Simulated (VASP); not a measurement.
# HfB in VASP: further runs

HfB is run at these levels: PBE; tasks: single point.

All numbers are computed with VASP 6.6.1; they aren't measurements. Logs are shortened: lines on timing, memory, paths and dates and some standing lists are left out, and cuts for length are marked.

## (1) The cell of the first run

It takes space group I4/mmm (No. 139, tetragonal). Conventional cell: a = 3.103 Å, b = 3.103 Å, c = 4.620 Å, α = 90.00°, β = 90.00°, γ = 90.00°. Within 2.9 Å of Hf (site symmetry 4/mmm) lie 6 B at 2.19 to 2.31 Å. B (site symmetry 4/mmm) has 6 Hf at 2.19 to 2.31 Å within 2.9 Å.

## (2) Single point, PBE (strain -0.050 along x and y, +0.000 along z)

INCAR

```
  PREC = Accurate
  ENCUT = 500
  EDIFF = 1E-6
  ISMEAR = 0
  SIGMA = 0.15
  LREAL = False
  LASPH = True
  NELM = 120
  ALGO = Normal
  ISIF = 2
  LWAVE = False
  LCHARG = True
  GGA = PE
  LELF = True
  LVHAR = True
  NBANDS = 14
  GGA_COMPAT = False
```

KPOINTS

```
regular mesh
0
Gamma
  18 18 18
```

POSCAR

```
HfB
1.0
    0.0000000000      2.1945000000      2.3100000000
    2.1945000000      0.0000000000      2.3100000000
    2.1945000000      2.1945000000      0.0000000000
Hf B
1 1
Direct
    0.5000000000      0.5000000000      0.5000000000
    0.0000000000      0.0000000000      0.0000000000
```

Potentials or basis: VASP PAW PBE potentials, release 64 (Hf_pv, B).

On the command line:

```sh
cat potpaw_PBE.64/Hf_pv/POTCAR potpaw_PBE.64/B/POTCAR > POTCAR
mpirun -np 1 vasp_std > vasp.out
```

OUTCAR:

```text
PREC = Accurate
   ENCUT = 500
   EDIFF = 1E-6
   ISMEAR = 0
   LREAL = False
   LASPH = True
   NELM = 120
   ISIF = 2
   GGA = PE

 ion  position               nearest neighbor table
   1  0.500  0.500  0.500-   2 2.19   2 2.19   2 2.19   2 2.19   2 2.31   2 2.31
   2  0.000  0.000  0.000-   1 2.19   1 2.19   1 2.19   1 2.19   1 2.31   1 2.31

  LATTYP: Found a body centered tetragonal cell.
 ALAT       =     3.1034916626
 C/A-ratio  =     1.4886458551

  Lattice vectors:

 A1 = (  -2.1945000000,   0.0000000000,   2.3100000000)
 A2 = (   2.1945000000,   0.0000000000,   2.3100000000)
 A3 = (   0.0000000000,   2.1945000000,  -2.3100000000)

Analysis of symmetry for initial positions (statically):
=====================================================================
 Subroutine PRICEL returns:
 Original cell was already a primitive cell.

 Routine SETGRP: Setting up the symmetry group for a
 body centered tetragonal supercell.

 Subroutine GETGRP returns: Found 16 space group operations
 (whereof 16 operations were pure point group operations)
 out of a pool of 16 trial point group operations.

The static configuration has the point symmetry D_4h.

Analysis of symmetry for dynamics (positions and initial velocities):
=====================================================================
 Subroutine PRICEL returns:
 Original cell was already a primitive cell.

 Routine SETGRP: Setting up the symmetry group for a
 body centered tetragonal supercell.

 Subroutine GETGRP returns: Found 16 space group operations
 (whereof 16 operations were pure point group operations)
 out of a pool of 16 trial point group operations.

The dynamic configuration has the point symmetry D_4h.

 Subroutine INISYM returns: Found 16 space group operations
 (whereof 16 operations are pure point group operations),
 and found     1 'primitive' translations

----------------------------------------------------------------------------------------

                                     Primitive cell

  volume of cell :      22.2491

  direct lattice vectors                    reciprocal lattice vectors
     0.000000000  2.194500000  2.310000000    -0.227842333  0.227842333  0.216450216
     2.194500000  0.000000000  2.310000000     0.227842333 -0.227842333  0.216450216
     2.194500000  2.194500000  0.000000000     0.227842333  0.227842333 -0.216450216

  length of vectors
     3.186209386  3.186209386  3.103491663     0.388168718  0.388168718  0.388168718

  position of ions in fractional coordinates (direct lattice)
     0.500000000  0.500000000  0.500000000
     0.000000000  0.000000000  0.000000000

  ion indices of the primitive-cell ions
   primitive index   ion index
                 1           1
                 2           2

----------------------------------------------------------------------------------------

 KPOINTS: regular mesh

Automatic generation of k-mesh.
 Grid dimensions read from file:
 generate k-points for:   18   18   18

 Generating k-lattice:

  Cartesian coordinates                     Fractional coordinates (reciprocal lattice)
    -0.012657907  0.012657907  0.012025012     0.055555556  0.000000000  0.000000000
     0.012657907 -0.012657907  0.012025012     0.000000000  0.055555556  0.000000000
     0.012657907  0.012657907 -0.012025012     0.000000000  0.000000000  0.055555556

  Length of vectors
     0.021564929  0.021564929  0.021564929

  Shift w.r.t. Gamma in fractional coordinates (k-lattice)
     0.000000000  0.000000000  0.000000000

 Subroutine IBZKPT returns following result:
 ===========================================

 Found    480 irreducible k-points:

 Following reciprocal coordinates:
            Coordinates               Weight
  0.000000  0.000000  0.000000      1.000000
  0.055556  0.000000  0.000000      8.000000
  0.111111  0.000000  0.000000      8.000000
  0.166667  0.000000  0.000000      8.000000
  0.222222  0.000000  0.000000      8.000000
  0.277778  0.000000  0.000000      8.000000
[... 16 lines left out ...]
 -0.277778  0.055556  0.000000      8.000000
 -0.222222  0.055556  0.000000      8.000000
 [... further k-points ...]
   k-points           NKPTS =    480   k-points in BZ     NKDIM =    480   number of bands    NBANDS=     14
   number of dos      NEDOS =    301   number of ions     NIONS =      2
   total plane-waves  NPLWV =  13824
   dimension x,y,z NGX =    24 NGY =   24 NGZ =   24
   dimension x,y,z NGXF=    48 NGYF=   48 NGZF=   48
   ions per type =               1   1
   NGX,Y,Z   is equivalent  to a cutoff of  12.52, 12.52, 12.86 a.u.
   NGXF,Y,Z  is equivalent  to a cutoff of  25.04, 25.04, 25.71 a.u.
 SYSTEM =  unknown system
   PREC   = accura    normal or accurate (medium, high low for compatibility)
   ISTART =      0    job   : 0-new  1-cont  2-samecut
   ICHARG =      2    charge: 1-file 2-atom 10-const
   ISPIN  =      1    spin polarized calculation?
   LNONCOLLINEAR =      F non collinear calculations
   LSORBIT =      F    spin-orbit coupling
   LASPH  =      T    aspherical Exc in radial PAW
   ENCUT  =  500.0 eV  36.75 Ry    6.06 a.u.   5.81  5.81  5.66*2*pi/ulx,y,z
   NELM   =    120;   NELMIN=  2; NELMDL= -5     # of ELM steps
   EDIFF  = 0.1E-05   stopping-criterion for ELM
   LREAL  =      F    real-space projection
   EDIFFG = 0.1E-04   stopping-criterion for IOM
   NSW    =      0    number of steps for IOM
   IBRION =     -1    ionic relax: 0-MD 1-quasi-New 2-CG
   NFREE  =      0    steps in history (QN), initial steepest desc. (CG)
   ISIF   =      2    stress and relaxation
   ISYM   =      2    0-nonsym 1-usesym 2-fastsym
   POTIM  = 0.5000    time-step for ionic-motion
   TEBEG  =    0.0;   TEEND  =   0.0 temperature during run
   PSTRESS=    0.0 pullay stress
   NELECT =      13.0000    total number of electrons
   NUPDOWN=      -1.0000    fix difference up-down
   EMIN   =  10.00;   EMAX   =-10.00  energy-range for DOS
   EFERMI =   0.00;   METHOD = LEGACY
   ISMEAR =     0;   SIGMA  =   0.15  broadening in eV -4-tet -1-fermi 0-gaus
   EFERMI_NEDOS =   21; number of points for ismear=-14 and -15
   IALGO  =     38    algorithm
   IMIX   =      4    mixing-type and parameters
     AMIX     =   0.40;   BMIX     =  1.00
     AMIX_MAG =   1.60;   BMIX_MAG =  1.00
  volume/ion in A,a.u.               =      11.12        75.07
  Fermi-wavevector in a.u.,A,eV,Ry     =   1.368626  2.586329 25.485591  1.873138
  Thomas-Fermi vector in A             =   2.494574
   LORBIT       =      0    0 simple, 1 ext, 2 COOP (PROOUT), +10 PAW based schemes
   GGA     = PE    functional components
   LHFCALC =     F    Hartree Fock is set to
   AEXX    =    0.0000 exact exchange contribution
   IVDW    =     0    specifies the selected vdW correction
   LEPSILON=     F    determine dielectric tensor
   LRPA    =     F    only Hartree local field effects (RPA)
 non-spin polarized calculation
 Gauss-broadening in eV      SIGMA  =   0.15
  energy-cutoff  :      500.00
  volume of cell :       22.25
 maximum number of plane-waves:       577
   NGX = 11   NGY = 11   NGZ = 11

 number of electron      12.9999999 magnetization

 Free energy of the ion-electron system (eV)
  ---------------------------------------------------
  ext. energy  EPLUGINS =         0.00000000
  ---------------------------------------------------
  free energy    TOTEN  =       -16.36979465 eV

  energy without entropy =      -16.35984612  energy(sigma->0) =      -16.36482039

 E-fermi :   5.8184     XC(G=0): -12.7984

 val. band max:        5.8160787433   @ k =   0.3333   0.1111   0.0556
 cond. band min:       5.8201361830   @ k =   0.2778   0.2222   0.0556
 fundamental gap:      0.0040574396
 Fermi energy:         5.8184339734

 k-point     1 :       0.0000    0.0000    0.0000
  band No.  band energies     occupation
      1     -21.9531      2.00000
      2     -21.9531      2.00000
      3     -21.9295      2.00000
      4      -4.0665      2.00000
      5       7.6394      0.00000
      6       8.3508      0.00000
      7       8.3508      0.00000
      8       9.7637      0.00000
      9       9.9607      0.00000
     10      10.2508      0.00000
     11      10.2508      0.00000
     12      10.7980      0.00000
     13      17.9239      0.00000
     14      20.6097      0.00000

 k-point     2 :       0.0556    0.0000    0.0000
  band No.  band energies     occupation
      1     -21.9843      2.00000
      2     -21.9551      2.00000
      3     -21.9380      2.00000
      4      -3.9624      2.00000
      5       7.5099      0.00000
      6       8.0135      0.00000
      7       8.3246      0.00000
      8       9.0467      0.00000
      9       9.4168      0.00000
     10      10.3148      0.00000
     11      11.1378      0.00000
     12      11.8579      0.00000
     13      18.1891      0.00000
     14      20.7057      0.00000

 k-point     3 :       0.1111    0.0000    0.0000
  band No.  band energies     occupation
      1     -22.0824      2.00000
      2     -21.9607      2.00000
      3     -21.9527      2.00000
      4      -3.6587      2.00000
      5       6.9288      0.00000
      6       7.3248      0.00000
      7       7.8479      0.00000
      8       8.8498      0.00000
      9       9.0750      0.00000
     10      10.6820      0.00000
     11      12.4413      0.00000
     12      13.2701      0.00000
     13      18.9461      0.00000
     14      20.9558      0.00000
[... 324 lines left out ...]
 k-point    23 :      -0.2778    0.0556    0.0000
  band No.  band energies     occupation
      1     -22.6666      2.00000
      2     -22.0609      2.00000
      3     -21.9804      2.00000
      4      -1.4910      2.00000
      5       4.0942      2.00000
      6       5.0486      2.00000
      7       5.1510      2.00000
      8      10.4945      0.00000
      9      11.1199      0.00000
     10      12.1889      0.00000
     11      16.3574      0.00000
     12      19.4129      0.00000
     13      19.8619      0.00000
     14      21.6239      0.00000

 k-point    24 :      -0.2222    0.0556    0.0000
  band No.  band energies     occupation
      1     -22.4947      2.00000
      2     -22.0331      2.00000
      3     -21.9682      2.00000
      4      -2.2156      2.00000
      5       4.8859      2.00000
      6       5.5953      1.96457
      7       5.7203      1.64533
      8       9.8019      0.00000
      9      10.4632      0.00000
     10      11.6813      0.00000
     11      14.9734      0.00000
     12      17.8276      0.00000
     13      20.8816      0.00000
     14      21.6211      0.00000

 [... further k-points ...]

------------------------ aborting loop because EDIFF is reached ----------------------------------------

  FORCE on cell =-STRESS in cart. coord.  units (eV):
  Direction    XX          YY          ZZ          XY          YZ          ZX
  --------------------------------------------------------------------------------------
  -------------------------------------------------------------------------------------
  Total       10.8465490     10.8465490      5.9612045      0.0000000     -0.0000000      0.0000000
  in kB      781.0683144    781.0683144    429.2709052      0.0000000     -0.0000000      0.0000000
  external PRESSURE =     663.8025113 kB  Pullay stress =       0.0000000 kB

 VOLUME and BASIS-vectors are now :
 -----------------------------------------------------------------------------
  energy-cutoff  :      500.00
  volume of cell :       22.25
      direct lattice vectors                 reciprocal lattice vectors
     0.000000000  2.194500000  2.310000000    -0.227842333  0.227842333  0.216450216
     2.194500000  0.000000000  2.310000000     0.227842333 -0.227842333  0.216450216
     2.194500000  2.194500000  0.000000000     0.227842333  0.227842333 -0.216450216

 POSITION                                       TOTAL-FORCE (eV/Angst)
 -----------------------------------------------------------------------------------
      2.19450      2.19450      2.31000         0.000000     -0.000000      0.000000
      0.00000      0.00000      0.00000        -0.000000      0.000000      0.000000
 -----------------------------------------------------------------------------------
    total drift:                               -0.000000     -0.000000      0.000000

  FREE ENERGIE OF THE ION-ELECTRON SYSTEM (eV)
  ---------------------------------------------------
  free  energy   TOTEN  =       -16.3697946546 eV

  energy  without entropy=      -16.3598461176  energy(sigma->0) =      -16.36482039
```

Wall time 96 s (1 thread of Intel Xeon 8481C, shared host); peak memory 0.26 GiB.

Results:

* Free energy: -16.3698 eV
* Pressure: 66.4 GPa
* Band gap on the k mesh: zero (an odd number of electrons rules out a gap without spin polarisation)

Stress tensor (GPa, compression positive):
```
78.11  0.00  0.00
 0.00 78.11  0.00
 0.00  0.00 42.93
```

Levels at points of the mesh, in eV from the Fermi level:
| k point | band 5 | band 6 | band 7 | band 8 | band 9 | band 10 |
| --- | --- | --- | --- | --- | --- | --- |
| (0.00, 0.00, 0.00) | 1.82 | 2.53 | 2.53 | 3.95 | 4.14 | 4.43 |
| (0.50, 0.00, 0.00) | -3.57 | -1.73 | -1.51 | 7.04 | 7.48 | 8.57 |
| (0.50, 0.50, 0.00) | -1.36 | -0.99 | 3.06 | 3.06 | 6.89 | 8.83 |
| (0.50, 0.00, 0.50) | -1.43 | -0.25 | 2.44 | 2.84 | 6.87 | 8.39 |

Caveat: the cell differs from its parent crystal (strain -0.050 along x and y, +0.000 along z); the stress differs along the axes, from 43 to 78 GPa; spin-orbit coupling is left out, which moves the levels of the heavy elements; an odd number of electrons without spin polarisation forces a metal; a magnetic or distorted state may lie lower.

[end of part 1 of 2]
